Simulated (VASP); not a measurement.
A run of VASP 6.6.1:

File INCAR:

```
SYSTEM = TiSe3
PREC = Accurate
ENCUT = 600
EDIFF = 1E-6
ISMEAR = 0
SIGMA = 0.1
LREAL = .False.
LASPH = .True.
NELM = 150
ALGO = Normal
ISIF = 3
LWAVE = .False.
LCHARG = .False.
ISPIN = 2
MAGMOM = 1 0 0 0
LORBIT = 11
LMAXMIX = 4
GGA = PE
IBRION = 2
NSW = 90
EDIFFG = -0.04
```

KPOINTS

```
Automatic mesh
0
Gamma
  6 6 4
  0 0 0
```

POSCAR

```
TiSe3
1.0
    3.6833163400      0.0000000000      0.0000000000
    0.0000000000      3.6833163400      0.0000000000
    0.0000000000      0.0000000000      7.3893708600
Ti Se
1 3
Direct
    0.5000000000      0.5000000000      0.5000000000
    0.0000000000      0.0000000000      0.0000000000
    0.0000000000      0.0000000000      0.5000000000
    0.5000000000      0.5000000000      0.0000000000
```

Potentials or basis: VASP PAW PBE potentials, release 64 (Ti_sv, Se).

Run with:

```bash
$ cat potpaw_PBE.64/Ti_sv/POTCAR potpaw_PBE.64/Se/POTCAR > POTCAR
$ mpirun -np 1 vasp_std > vasp.out
```

Hardware: 1 thread of Intel Xeon 8259CL, with other jobs on the host.

**Question.** Estimate the wall time of this run.

**Answer.** Run time: 63 min on 1 thread of Intel Xeon 8259CL, with other jobs on the host, peak memory 0.36 GiB. Counts: scf iterations 238, k points 30, ion steps 21.
